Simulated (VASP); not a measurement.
# GaSb (I-4m2) in VASP: notebook, part 2 of 2

VASP 6.6.1. Earlier steps stand in the parts before.

## (3) Single point, PBE

This run uses another cell than the first one, of 24.62 Å³/atom.

Contents of INCAR:

```
SYSTEM = GaSb
ALGO = Normal
EDIFF = 1E-7
ENCUT = 520
GGA = PE
ISIF = 2
ISMEAR = 0
LASPH = .True.
LCHARG = .False.
LREAL = .False.
LWAVE = .False.
NBANDS = 16
NELM = 80
PREC = Accurate
SIGMA = 0.15
```

Contents of KPOINTS:

```
k-points
0
Gamma
  16 16 16
  0 0 0
```

Contents of POSCAR:

```
GaSb
1.0
   -2.6366500000      2.6366500000      1.7708000000
    2.6366500000     -2.6366500000      1.7708000000
    2.6366500000      2.6366500000     -1.7708000000
Ga Sb
1 1
Direct
    0.2500000000      0.7500000000      0.5000000000
    0.0000000000      0.0000000000      0.0000000000
```

Potentials or basis: VASP PAW PBE potentials, release 64 (Ga_d, Sb).

Started as:

```
$ cat potpaw_PBE.64/Ga_d/POTCAR potpaw_PBE.64/Sb/POTCAR > POTCAR
$ mpirun -np 1 vasp_std > vasp.out
```

OUTCAR:

```text
SYSTEM = GaSb
   EDIFF = 1E-7
   ENCUT = 520
   GGA = PE
   ISIF = 2
   ISMEAR = 0
   LASPH = .True.
   LREAL = .False.
   NELM = 80
   PREC = Accurate

 ion  position               nearest neighbor table
   1  0.250  0.750  0.500-   2 2.78   2 2.78   2 2.78   2 2.78
   2  0.000  0.000  0.000-   1 2.78   1 2.78   1 2.78   1 2.78

  LATTYP: Found a body centered tetragonal cell.
 ALAT       =     5.2733000000
 C/A-ratio  =     0.6716098079

  Lattice vectors:

 A1 = (  -2.6366500000,   2.6366500000,   1.7708000000)
 A2 = (   2.6366500000,  -2.6366500000,   1.7708000000)
 A3 = (   2.6366500000,   2.6366500000,  -1.7708000000)

Analysis of symmetry for initial positions (statically):
=====================================================================
 Subroutine PRICEL returns:
 Original cell was already a primitive cell.

 Routine SETGRP: Setting up the symmetry group for a
 body centered tetragonal supercell.

 Subroutine GETGRP returns: Found  8 space group operations
 (whereof  8 operations were pure point group operations)
 out of a pool of 16 trial point group operations.

The static configuration has the point symmetry D_2d.
[... 160 lines left out ...]

 E-fermi :   6.3345     XC(G=0): -10.1113

 val. band max:        6.3317819040   @ k =  -0.1250   0.0625  -0.0000
 cond. band min:       6.3347839315   @ k =  -0.4375  -0.4375   0.2500
 fundamental gap:      0.0030020275
 Fermi energy:         6.3344866793

 k-point     1 :       0.0000    0.0000    0.0000
  band No.  band energies     occupation
      1      -8.6399      2.00000
      2      -8.5905      2.00000
      3      -8.5905      2.00000
      4      -8.5879      2.00000
      5      -8.5751      2.00000
      6      -5.4835      2.00000
[... 433 lines left out ...]
      3      -8.5908      2.00000
      4      -8.5874      2.00000
      5      -8.5746      2.00000
      6      -5.4447      2.00000
[... 8 lines left out ...]
     15      14.6565      0.00000
     16      15.5748      0.00000

 [... further k-points ...]

------------------------ aborting loop because EDIFF is reached ----------------------------------------

  FORCE on cell =-STRESS in cart. coord.  units (eV):
  Direction    XX          YY          ZZ          XY          YZ          ZX
  --------------------------------------------------------------------------------------
  -------------------------------------------------------------------------------------
  Total        0.7386908      0.7386908     -0.5965837      0.0000000      0.0000000      0.0000000
  in kB       24.0347038     24.0347038    -19.4109824      0.0000000      0.0000000      0.0000000
  external PRESSURE =       9.5528084 kB  Pullay stress =       0.0000000 kB

 VOLUME and BASIS-vectors are now :
 -----------------------------------------------------------------------------
  energy-cutoff  :      520.00
  volume of cell :       49.24
      direct lattice vectors                 reciprocal lattice vectors
    -2.636650000  2.636650000  1.770800000     0.000000000  0.189634574  0.282358256
     2.636650000 -2.636650000  1.770800000     0.189634574  0.000000000  0.282358256
     2.636650000  2.636650000 -1.770800000     0.189634574  0.189634574  0.000000000

 POSITION                                       TOTAL-FORCE (eV/Angst)
 -----------------------------------------------------------------------------------
      2.63665     -0.00000      0.88540         0.000000      0.000000      0.000000
      0.00000      0.00000      0.00000        -0.000000     -0.000000     -0.000000
 -----------------------------------------------------------------------------------
    total drift:                                0.000000     -0.000000      0.000000

  FREE ENERGIE OF THE ION-ELECTRON SYSTEM (eV)
  ---------------------------------------------------
  free  energy   TOTEN  =        -6.8967415691 eV

  energy  without entropy=       -6.8863562581  energy(sigma->0) =       -6.89154891
```

Run time: 94 s. Hardware: 1 thread of Intel Xeon Platinum 8488C (Sapphire Rapids), shared host; peak memory 0.4 GiB.

What came out:

| Quantity | Value |
| --- | --- |
| Free energy | -6.8967 eV |
| Pressure | 1.0 GPa |
| Band gap on the k mesh | zero (bands 9 and 10 overlap by 4.73 eV) |

Stress tensor (GPa, compression positive):
```
 2.40  0.00  0.00
 0.00  2.40  0.00
 0.00  0.00 -1.94
```

Caveat: spin-orbit coupling is left out, which moves the levels of the heavy elements.

## (4) Single point, PBE

This run uses another cell than the first one, of 24.92 Å³/atom.

Contents of INCAR:

```
SYSTEM = GaSb
ALGO = Normal
EDIFF = 1E-6
ENCUT = 520
GGA = PE
ISIF = 2
ISMEAR = 0
LASPH = .TRUE.
LCHARG = .TRUE.
LELF = .TRUE.
LREAL = .FALSE.
LVHAR = .TRUE.
LWAVE = .FALSE.
NBANDS = 16
NELM = 60
PREC = Accurate
SIGMA = 0.15
```

Contents of KPOINTS:

```
k-points
0
G
  16 16 16
  0 0 0
```

Contents of POSCAR:

```
GaSb
1.0
   -2.7012000000      2.7012000000      1.7075500000
    2.7012000000     -2.7012000000      1.7075500000
    2.7012000000      2.7012000000     -1.7075500000
Ga Sb
1 1
Direct
    0.2500000000      0.7500000000      0.5000000000
    0.0000000000      0.0000000000      0.0000000000
```

Potentials or basis: VASP PAW PBE potentials, release 64 (Ga_d, Sb).

Started as:

```
$ cat potpaw_PBE.64/Ga_d/POTCAR potpaw_PBE.64/Sb/POTCAR > POTCAR
$ mpirun -np 1 vasp_std > vasp.out
```

OUTCAR:

```text
SYSTEM = GaSb
   EDIFF = 1E-6
   ENCUT = 520
   GGA = PE
   ISIF = 2
   ISMEAR = 0
   LASPH = .TRUE.
   LREAL = .FALSE.
   NELM = 60
   PREC = Accurate

 ion  position               nearest neighbor table
   1  0.250  0.750  0.500-   2 2.83   2 2.83   2 2.83   2 2.83
   2  0.000  0.000  0.000-   1 2.83   1 2.83   1 2.83   1 2.83

  LATTYP: Found a body centered tetragonal cell.
 ALAT       =     5.4024000000
 C/A-ratio  =     0.6321449726

  Lattice vectors:

 A1 = (  -2.7012000000,   2.7012000000,   1.7075500000)
 A2 = (   2.7012000000,  -2.7012000000,   1.7075500000)
 A3 = (   2.7012000000,   2.7012000000,  -1.7075500000)

Analysis of symmetry for initial positions (statically):
=====================================================================
 Subroutine PRICEL returns:
 Original cell was already a primitive cell.

 Routine SETGRP: Setting up the symmetry group for a
 body centered tetragonal supercell.

 Subroutine GETGRP returns: Found  8 space group operations
 (whereof  8 operations were pure point group operations)
 out of a pool of 16 trial point group operations.

The static configuration has the point symmetry D_2d.

Analysis of symmetry for dynamics (positions and initial velocities):
=====================================================================
 Subroutine PRICEL returns:
 Original cell was already a primitive cell.

 Routine SETGRP: Setting up the symmetry group for a
 body centered tetragonal supercell.

 Subroutine GETGRP returns: Found  8 space group operations
 (whereof  8 operations were pure point group operations)
 out of a pool of 16 trial point group operations.

The dynamic configuration has the point symmetry D_2d.

 Subroutine INISYM returns: Found  8 space group operations
 (whereof  8 operations are pure point group operations),
 and found     1 'primitive' translations

----------------------------------------------------------------------------------------

                                     Primitive cell

[... 110 lines left out ...]
     AMIX_MAG =   1.60;   BMIX_MAG =  1.00
  volume/ion in A,a.u.               =      24.92       168.16
  Fermi-wavevector in a.u.,A,eV,Ry     =   1.165870  2.203174 18.493750  1.359252
  Thomas-Fermi vector in A             =   2.302390
   LORBIT       =      0    0 simple, 1 ext, 2 COOP (PROOUT), +10 PAW based schemes
   GGA     = PE    functional components
   LHFCALC =     F    Hartree Fock is set to
   AEXX    =    0.0000 exact exchange contribution
   IVDW    =     0    specifies the selected vdW correction
   LEPSILON=     F    determine dielectric tensor
   LRPA    =     F    only Hartree local field effects (RPA)
 non-spin polarized calculation
 Gauss-broadening in eV      SIGMA  =   0.15
  energy-cutoff  :      520.00
  volume of cell :       49.84
 maximum number of plane-waves:      1366
   NGX = 15   NGY = 15   NGZ = 15

 number of electron      18.0000007 magnetization

 Free energy of the ion-electron system (eV)
  ---------------------------------------------------
  ext. energy  EPLUGINS =         0.00000000
  ---------------------------------------------------
  free energy    TOTEN  =        -6.94759618 eV

  energy without entropy =       -6.93847342  energy(sigma->0) =       -6.94303480

 E-fermi :   6.2273     XC(G=0): -10.0730

 val. band max:        6.2235186598   @ k =   0.4375   0.3750   0.0000
 cond. band min:       6.2332048523   @ k =  -0.1250   0.3125   0.0625
 fundamental gap:      0.0096861925
 Fermi energy:         6.2273332090

 k-point     1 :       0.0000    0.0000    0.0000
  band No.  band energies     occupation
      1      -8.7298      2.00000
      2      -8.6682      2.00000
      3      -8.6638      2.00000
      4      -8.6638      2.00000
      5      -8.6581      2.00000
      6      -5.5011      2.00000
[... 433 lines left out ...]
      3      -8.6640      2.00000
      4      -8.6630      2.00000
      5      -8.6576      2.00000
      6      -5.4649      2.00000
[... 8 lines left out ...]
     15      14.9382      0.00000
     16      16.0084      0.00000

 [... further k-points ...]

------------------------ aborting loop because EDIFF is reached ----------------------------------------

  FORCE on cell =-STRESS in cart. coord.  units (eV):
  Direction    XX          YY          ZZ          XY          YZ          ZX
  --------------------------------------------------------------------------------------
  -------------------------------------------------------------------------------------
  Total        0.2144001      0.2144001     -0.8805151      0.0000000      0.0000000      0.0000000
  in kB        6.8926878      6.8926878    -28.3074332      0.0000000      0.0000000      0.0000000
  external PRESSURE =      -4.8406859 kB  Pullay stress =       0.0000000 kB

 VOLUME and BASIS-vectors are now :
 -----------------------------------------------------------------------------
  energy-cutoff  :      520.00
  volume of cell :       49.84
      direct lattice vectors                 reciprocal lattice vectors
    -2.701200000  2.701200000  1.707550000     0.000000000  0.185102917  0.292817194
     2.701200000 -2.701200000  1.707550000     0.185102917  0.000000000  0.292817194
     2.701200000  2.701200000 -1.707550000     0.185102917  0.185102917  0.000000000

 POSITION                                       TOTAL-FORCE (eV/Angst)
 -----------------------------------------------------------------------------------
      2.70120      0.00000      0.85377         0.000000      0.000000      0.000000
      0.00000      0.00000      0.00000        -0.000000     -0.000000     -0.000000
 -----------------------------------------------------------------------------------
    total drift:                                0.000000     -0.000000      0.000000

  FREE ENERGIE OF THE ION-ELECTRON SYSTEM (eV)
  ---------------------------------------------------
  free  energy   TOTEN  =        -6.9475961819 eV

  energy  without entropy=       -6.9384734166  energy(sigma->0) =       -6.94303480
```

OSZICAR:

```text
N       E                     dE             d eps       ncg     rms          rms(c)
DAV:   1     0.834216069001E+02    0.83422E+02   -0.82603E+03 11200   0.146E+03
DAV:   2    -0.684765408467E+00   -0.84106E+02   -0.81177E+02 13080   0.318E+02
DAV:   3    -0.686319842869E+01   -0.61784E+01   -0.61499E+01 13464   0.639E+01
DAV:   4    -0.697036223880E+01   -0.10716E+00   -0.10715E+00 13848   0.932E+00
DAV:   5    -0.697279097885E+01   -0.24287E-02   -0.24287E-02 14192   0.127E+00    0.239E+00
DAV:   6    -0.695214418281E+01    0.20647E-01   -0.38944E-02 14784   0.318E+00    0.135E+00
DAV:   7    -0.694764890387E+01    0.44953E-02   -0.14345E-02 15240   0.125E+00    0.239E-01
DAV:   8    -0.694757732148E+01    0.71582E-04   -0.20418E-03 14352   0.549E-01    0.357E-02
DAV:   9    -0.694759641637E+01   -0.19095E-04   -0.13480E-04 14440   0.948E-02    0.207E-02
DAV:  10    -0.694759618190E+01    0.23447E-06   -0.70131E-06 14016   0.194E-02
   1 F= -.69475962E+01 E0= -.69430348E+01  d E =-.912277E-02
```

stdout:

```text
POSCAR found type information on POSCAR GaSb
 POSCAR found :  2 types and       2 ions
 scaLAPACK will be used
 LDA part: xc-table for (Slater+PW92), standard interpolation
 POSCAR, INCAR and KPOINTS ok, starting setup
 FFT: planning ... GRIDC
 FFT: planning ... GRID_SOFT
 FFT: planning ... GRID
 WAVECAR not read
 entering main loop
```

Wall time 80 s (1 thread of Intel Xeon Platinum 8488C (Sapphire Rapids), shared host); peak memory 0.41 GiB.

What came out:

```
Free energy            : -6.9476 eV
Pressure               : -0.5 GPa
Band gap on the k mesh : zero (bands 9 and 10 overlap by 4.77 eV)
```

Caveat: spin-orbit coupling is left out, which moves the levels of the heavy elements.

## (5) The runs side by side

| cell | gap on the mesh (eV) | pressure (GPa) |
| --- | --- | --- |
| a = 4.312 Å, angles 97.0, 97.0, 139.2°, 2 atoms | none | -0.5 |
| a = 4.128 Å, angles 100.6, 100.6, 129.2°, 2 atoms | none | 1.0 |
| a = 4.184 Å, angles 99.6, 99.6, 131.8°, 2 atoms | none | -0.5 |

Alike in all rows: task single point; level PBE; potentials or basis VASP PAW PBE potentials, release 64 (Ga_d, Sb); no spin polarisation; k mesh 16 × 16 × 16; cutoff (eV) 520; smearing gaussian 0.15 eV.

Caveats: spin-orbit coupling is left out, which moves the levels of the heavy elements.

Total energies depend on the potentials used, so only differences within one code and one set of settings carry meaning.
